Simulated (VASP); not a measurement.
# LaI2 in VASP: a series of runs, part 2 of 2

VASP 6.6.1. The steps go on from the part before.

## Step 4: Single point, r2SCAN

This run uses another cell than the first one.

Contents of POSCAR:

```
LaI2
1.0
    4.3424080172      0.0000000000      0.0000000000
   -2.1712040086      3.7606356565      0.0000000000
    0.0000000000      0.0000000000     32.6576000040
La I
1 2
Direct
    0.0000000000      0.0000000000      0.3368281808
    0.3333333333      0.6666666667      0.4005515770
    0.3333333333      0.6666666667      0.2731047847
```

Contents of INCAR.step1:

```
SYSTEM = LaI2
ALGO = Normal
DIPOL = 0.5 0.5 0.337
EDIFF = 1E-5
ENCUT = 440
GGA = PE
GGA_COMPAT = .FALSE.
IDIPOL = 3
ISMEAR = -1
LASPH = .TRUE.
LCHARG = .FALSE.
LDIPOL = .TRUE.
LMAXMIX = 6
LREAL = .FALSE.
LWAVE = .TRUE.
NBANDS = 20
NELM = 200
NELMDL = -8
PREC = Accurate
SIGMA = 0.03
```

Contents of INCAR.step2:

```
SYSTEM = LaI2
ALGO = Normal
DIPOL = 0.5 0.5 0.337
EDIFF = 1E-6
ENCUT = 440
GGA_COMPAT = .FALSE.
IDIPOL = 3
ISIF = 2
ISMEAR = -1
ISTART = 1
LASPH = .TRUE.
LCHARG = .FALSE.
LDIPOL = .TRUE.
LMAXMIX = 6
LMIXTAU = .TRUE.
LREAL = .FALSE.
LWAVE = .FALSE.
METAGGA = R2SCAN
NBANDS = 20
NELM = 200
PREC = Accurate
SIGMA = 0.03
```

Contents of KPOINTS:

```
k-points
0
G
  9 9 1
  0 0 0
```

Potentials or basis: VASP PAW PBE potentials, release 64 (La, I).

The run is started by

```bash
$ cat potpaw_PBE.64/La/POTCAR potpaw_PBE.64/I/POTCAR > POTCAR
$ cp INCAR.step1 INCAR
$ mpirun -np 1 vasp_std > vasp.out
$ cp INCAR.step2 INCAR
$ mpirun -np 1 vasp_std > vasp.out
```

OUTCAR:

```text
SYSTEM = LaI2
   EDIFF = 1E-6
   ENCUT = 440
   ISIF = 2
   ISMEAR = -1
   ISTART = 1
   LASPH = .TRUE.
   LREAL = .FALSE.
   METAGGA = R2SCAN
   NELM = 200
   PREC = Accurate

 ion  position               nearest neighbor table
   1  0.000  0.000  0.337-   3 3.26   3 3.26   3 3.26   2 3.26   2 3.26   2 3.26
   2  0.333  0.667  0.401-   1 3.26   1 3.26   1 3.26
   3  0.333  0.667  0.273-   1 3.26   1 3.26   1 3.26

  LATTYP: Found a hexagonal cell.
 ALAT       =     4.3424080172
 C/A-ratio  =     7.5206198668

  Lattice vectors:

 A1 = (   4.3424080172,   0.0000000000,   0.0000000000)
 A2 = (  -2.1712040086,   3.7606356565,   0.0000000000)
 A3 = (   0.0000000000,   0.0000000000,  32.6576000040)

Analysis of symmetry for initial positions (statically):
=====================================================================
 Subroutine PRICEL returns:
 Original cell was already a primitive cell.

 Routine SETGRP: Setting up the symmetry group for a
 hexagonal supercell.

 Subroutine GETGRP returns: Found 12 space group operations
 (whereof  6 operations were pure point group operations)
 out of a pool of 24 trial point group operations.

The static configuration has the point symmetry C_3v.
 The point group associated with its full space group is D_3h.

Analysis of symmetry for dynamics (positions and initial velocities):
=====================================================================
 Subroutine PRICEL returns:
 Original cell was already a primitive cell.

 Routine SETGRP: Setting up the symmetry group for a
 hexagonal supercell.

 Subroutine GETGRP returns: Found 12 space group operations
 (whereof  6 operations were pure point group operations)
 out of a pool of 24 trial point group operations.

The dynamic configuration has the point symmetry C_3v.
 The point group associated with its full space group is D_3h.

 Subroutine INISYM returns: Found 12 space group operations
 (whereof  6 operations are pure point group operations),
 and found     1 'primitive' translations
[... 106 lines left out ...]
  Fermi-wavevector in a.u.,A,eV,Ry     =   0.590286  1.115480  4.740787  0.348438
  Thomas-Fermi vector in A             =   1.638269
   LORBIT       =      0    0 simple, 1 ext, 2 COOP (PROOUT), +10 PAW based schemes
   METAGGA = R2SCAN    functional components
   LHFCALC =     F    Hartree Fock is set to
   AEXX    =    0.0000 exact exchange contribution
   IVDW    =     0    specifies the selected vdW correction
   LEPSILON=     F    determine dielectric tensor
   LRPA    =     F    only Hartree local field effects (RPA)
 non-spin polarized calculation
  energy-cutoff  :      440.00
  volume of cell :      533.31
 maximum number of plane-waves:     11265
 NGX is ok and might be reduce to    30
   NGX = 15   NGY = 15   NGZ =111

 number of electron      25.0000002 magnetization

 dipolmoment           0.000000      0.000000      0.000000 electrons x Angstroem

 Free energy of the ion-electron system (eV)
  ---------------------------------------------------
  ext. energy  EPLUGINS =         0.00000000
  ---------------------------------------------------
  free energy    TOTEN  =       -83.58526434 eV

  energy without entropy =      -83.56941265  energy(sigma->0) =      -83.57733849

 E-fermi :  -1.6941     XC(G=0):  -2.2043

 val. band max:       -1.7276084235   @ k =   0.4444   0.1111   0.0000
 cond. band min:      -1.6847666844   @ k =   0.2222   0.2222   0.0000
 fundamental gap:      0.0428417391
 Fermi energy:        -1.6941492236

 k-point     1 :       0.0000    0.0000    0.0000
  band No.  band energies     occupation
      1     -36.6341      2.00000
      2     -20.1792      2.00000
      3     -19.7725      2.00000
      4     -19.7724      2.00000
      5     -16.2754      2.00000
      6     -15.7362      2.00000
[... 265 lines left out ...]
     19      -0.1621      0.00000
     20      -0.0143      0.00000

------------------------ aborting loop because EDIFF is reached ----------------------------------------

 vacuum level on the upper side and lower side of the slab       (xc-potential included)        -0.012        -0.012

  FORCE on cell =-STRESS in cart. coord.  units (eV):
  Direction    XX          YY          ZZ          XY          YZ          ZX
  --------------------------------------------------------------------------------------
  -------------------------------------------------------------------------------------
  Total       -0.0458244     -0.0458244     -0.0452249      0.0000000      0.0000000      0.0000000
  in kB       -0.1376675     -0.1376675     -0.1358663      0.0000000      0.0000000      0.0000000
  external PRESSURE =      -0.1370671 kB  Pullay stress =       0.0000000 kB

 VOLUME and BASIS-vectors are now :
 -----------------------------------------------------------------------------
  energy-cutoff  :      440.00
  volume of cell :      533.31
      direct lattice vectors                 reciprocal lattice vectors
     4.342408017  0.000000000  0.000000000     0.230286974  0.132956246  0.000000000
    -2.171204009  3.760635656  0.000000000     0.000000000  0.265912492  0.000000000
     0.000000000  0.000000000 32.657600004     0.000000000  0.000000000  0.030620744

 POSITION                                       TOTAL-FORCE (eV/Angst)
 -----------------------------------------------------------------------------------
      0.00000      0.00000     11.00000        -0.000000      0.000000     -0.000000
     -0.00000      2.50709     13.08105         0.000000     -0.000000     -0.002042
     -0.00000      2.50709      8.91895        -0.000000     -0.000000      0.002042
 -----------------------------------------------------------------------------------
    total drift:                               -0.000000     -0.000000     -0.000157

  FREE ENERGIE OF THE ION-ELECTRON SYSTEM (eV)
  ---------------------------------------------------
  free  energy   TOTEN  =       -83.5852643368 eV

  energy  without entropy=      -83.5694126467  energy(sigma->0) =      -83.57733849

 vacuum level on the upper side and lower side of the slab         2.207         2.207
```

It took 52 min on 1 thread of Intel Xeon 8259CL, shared host; peak memory 0.59 GiB.

Results:

```yaml
Free_energy: -83.5853 eV
Band_gap_on_the_k_mesh: zero (an odd number of electrons rules out a gap without spin polarisation)
```

Forces in eV/Å, atoms in the order of the input:
```
La   0.000  0.000  0.000
I    0.000  0.000 -0.002
I    0.000  0.000  0.002
```

Caveat: the PAW data sets were made with another functional, which shifts forces and pressure a little; spin-orbit coupling is left out, which moves the levels of the heavy elements; an odd number of electrons without spin polarisation forces a metal; a magnetic or distorted state may lie lower.

The gap in the log of VASP goes by the Fermi energy; the results here count the filled bands.